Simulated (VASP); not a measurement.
Crystal: NbTe.

```xyz
2
Lattice="3.7030 0.0000 0.0000 -1.8515 3.2069 0.0000 0.0000 0.0000 3.6942" Properties=species:S:1:pos:R:3 pbc="T T T"
Te    1.8515    1.0690    0.0000
Nb    0.0000    0.0000    1.8471
```

- Program: VASP 6.6.1
- Task: relaxation of cell and atoms
- Functional: RPBE
- Dispersion: D4
- Potentials or basis: VASP PAW PBE potentials, release 64 (Te, Nb_sv)
- Cutoff: 600 eV
- k mesh: 8 × 8 × 7
- Occupations: fermi-dirac, width 0.05 eV
- Spin: no spin polarisation

At the start: pressure -5.1 GPa; volume 21.93 Å³/atom.

How do energy, volume and symmetry change on relaxing?

Over 8 steps the energy falls by 17.9 meV/atom and the volume is 20.92 Å³/atom (-4.6 %); space group P-6m2 (No. 187, to 0.1 Å) before and after.

Step by step:
| step | energy change (eV) | largest force (eV/Å) | pressure (GPa) | volume (Å³) |
| --- | --- | --- | --- | --- |
| 1 | 0.0000 | 0.0000 | -5.11 | 43.87 |
| 2 | 0.0310 | 0.0000 | 9.01 | 39.57 |
| 3 | -0.0318 | 0.0000 | 0.04 | 42.01 |
| 4 | -0.0318 | 0.0000 | 0.15 | 41.97 |
| 5 | -0.0354 | 0.0000 | 0.10 | 41.89 |
| 6 | -0.0358 | 0.0000 | 0.08 | 41.86 |
| 7 | -0.0358 | 0.0000 | 0.06 | 41.85 |
| 8 | -0.0358 | 0.0000 | 0.07 | 41.85 |

Final structure:
```
Te Nb
1.0
     3.61674    0.00000    0.00000
    -1.80837    3.13219    0.00000
     0.00000    0.00000    3.69409
Te Nb
1 1
Direct
  0.66667 0.33333 0.00000
  0.00000 0.00000 0.50000
```

Caveat: the PAW data sets were made with another functional, which shifts forces and pressure a little; an odd number of electrons without spin polarisation forces a metal; a magnetic or distorted state may lie lower.

The RPBE+D4 cell relaxation behind this (2 atoms in its input) needed 73 s of wall time on one MPI rank of AMD EPYC 9R45 (Zen 5). Launch command: `mpirun -np 1 vasp_std > vasp.out`. The host was shared with other jobs, which can slow a run.
